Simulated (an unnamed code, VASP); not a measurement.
## SnO2: VASP beside the unnamed code

```
CELL_PARAMETERS angstrom
4.72899 0.00000 0.00000
0.00000 4.72901 0.00000
0.00000 0.00000 3.37461
ATOMIC_POSITIONS crystal
Sn 0.50000 0.50000 0.50000
Sn 0.00000 0.00000 0.00000
O 0.29193 0.29198 0.00000
O 0.79193 0.20802 0.50000
O 0.20807 0.79198 0.50000
O 0.70807 0.70802 0.00000
```

Alike in both runs: task single point; functional PBE; k mesh 6 × 6 × 8; occupations gaussian, width 0.05 eV; no spin polarisation.

|  | VASP | unnamed code |
| --- | --- | --- |
| version | VASP 6.6.1 | unnamed code |
| potentials or method | VASP PAW PBE potentials, release 64 (Sn_d, O) | scalar-relativistic, plane waves, PAW |
| plane-wave cutoff (eV) | 520 | 520 |
| valence electrons in the cell | 52 | 52 |

|  | VASP | unnamed code | unnamed code less VASP |
| --- | --- | --- | --- |
| gap on the k mesh at the Fermi level (eV) | 0.40 | 0.41 | +0.013 |
| least direct gap on the mesh (eV) | 0.40 | 0.41 | +0.013 |
| pressure (GPa) | 1.0 | 0.5 | -0.55 |
| traceless stress, the component that is largest in VASP (GPa) | -9.93 | -9.81 | +0.119 |
| rms of the force components (eV/Å) | 1.006 | 0.991 | -0.0151 |

Atom by atom the forces differ by 0.015 eV/Å (rms over components).

Time and hardware:

|  | VASP | unnamed code |
| --- | --- | --- |
| wall time | not given | 2.6 s |
| run on | 1 core | 2 threads |
| processor | Intel Xeon 6975P-C (Granite Rapids) | AMD EPYC 9R45 (Zen 5) |
| launch command | `mpirun -np 1 vasp_std > vasp.out` | `dft run input.yaml --threads 2 --pin off --max-ram 4096MiB --backend cpu --events-out ev --progress --plain --runs-dir out` |

Each time is that of a single run on a host shared with other jobs, which can slow it. A run may also have computed things that aren't shown. The unnamed code was a development build.
